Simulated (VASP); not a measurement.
Here is a VASP 6.6.1 calculation.

File INCAR:

```
PREC = Accurate
ENCUT = 520
EDIFF = 1E-6
ISMEAR = 0
SIGMA = 0.1
LREAL = False
LASPH = True
NELM = 100
ALGO = Fast
ISIF = 2
LWAVE = False
LCHARG = False
GGA = PE
NBANDS = 28
```

Contents of KPOINTS:

```
Automatic mesh
0
Gamma
  10 8 8
```

File POSCAR:

```
Sn2Pb
1.0
    3.3654813050     -0.0001058853      0.0132022249
   -0.0000868617      5.2451025512     -0.0554260143
   -0.4571659863     -2.5712217812      5.0103285108
Sn Pb
2 1
Direct
    0.9406094824      0.8356188469      0.6712199930
    0.0593905176      0.1643811531      0.3287800070
    0.5000000000      0.5000000000      0.0000000000
```

Potentials or basis: VASP PAW PBE potentials, release 64 (Sn_d, Pb_d).

The run is started by

```console
$ cat potpaw_PBE.64/Sn_d/POTCAR potpaw_PBE.64/Pb_d/POTCAR > POTCAR
$ mpirun -np 1 vasp_std > vasp.out
```

(1) Predict the band gap on the k mesh.

(2) What does it give for the pressure?

Results:

(1) zero (bands 21 and 22 overlap by 4.09 eV).

(2) -0.1 GPa.

Caveat: spin-orbit coupling is left out, which moves the levels of the heavy elements.

The PBE single point behind this (3 atoms in its input) took 23 min on one MPI rank of AMD EPYC 9755. The host was shared with other jobs, which can slow a run.
